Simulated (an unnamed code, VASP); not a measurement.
SiO2: VASP beside the unnamed code

```xyz
6
Lattice="4.1773 0.0696 0.0696 0.0696 4.1773 0.0696 0.0444 0.0444 2.6652" Properties=species:S:1:pos:R:3 pbc="T T T"
Si    0.0000    0.0000    0.0000
Si    2.1457    2.1457    1.4022
O     1.2991    1.2991    0.0426
O     0.8891    3.4022    1.4022
O     2.9478    2.9478    0.0966
O     3.4022    0.8891    1.4022
```

Alike in both runs: task single point; functional PBE; k mesh 6 × 6 × 8; occupations gaussian, width 0.02 eV; no spin polarisation.

|  | VASP | unnamed code |
| --- | --- | --- |
| version | VASP 6.6.1 | unnamed code |
| potentials or method | VASP PAW PBE potentials, release 64 (Si, O), cutoff 520 eV | plane waves, PAW |
| valence electrons in the cell | 32 | 32 |

```csv
,VASP,unnamed code,unnamed code less VASP
pressure (GPa),12.6,12.4,-0.16
"traceless stress, the component that is largest in VASP (GPa)",-10.44,-10.44,+0.001
```

The unnamed code's warnings: stress scf threshold loose.
